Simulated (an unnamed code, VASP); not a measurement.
# SnTe: VASP beside the unnamed code

```
CELL_PARAMETERS angstrom
5.41576 0.00000 0.00000
-2.70788 4.69018 0.00000
0.00000 0.00000 6.50624
ATOMIC_POSITIONS crystal
Sn 0.33333 0.66667 0.94929
Sn 0.66667 0.33333 0.44929
Te 0.33333 0.66667 0.42571
Te 0.66667 0.33333 0.92571
```

Alike in both runs: task relaxation of cell and atoms; functional PBE; k mesh 6 × 6 × 4; occupations gaussian, width 0.02 eV; no spin polarisation.

|  | VASP | unnamed code |
| --- | --- | --- |
| version | VASP 6.6.1 | unnamed code |
| potentials or method | VASP PAW PBE potentials, release 64 (Sn_d, Te), cutoff 600 eV | scalar-relativistic, plane waves, PAW |
| valence electrons in the cell | 40 | 60 |

```tsv
	VASP	unnamed code	unnamed code less VASP
gap on the k mesh at the Fermi level, each at its own relaxed structure (eV)	0.63	0.63	+0.002
relaxed volume (Å³/atom)	41.51	41.52	+0.007
relaxed length of the cell vector where the two differ most in proportion (Å)	6.511	6.510	-0.0011
```

VASP's potentials hold 40 valence electrons a cell and the unnamed code's 60, so a difference there can come from the potentials and not from the codes.

Neither program's run includes spin-orbit coupling.

How long it took:

- unnamed code: 35 s of wall time on 1 thread of an Arm Neoverse V1, started by `dft run input.yaml --threads 1 --pin off --max-ram 2560MiB --backend cpu --events-out ev --progress --plain --runs-dir out`.

Each time is that of a single run on a shared host, so it is rough. The unnamed code's time covers its whole relaxation, of 3 steps. The unnamed code was a development build. These times show the scale of the cost.
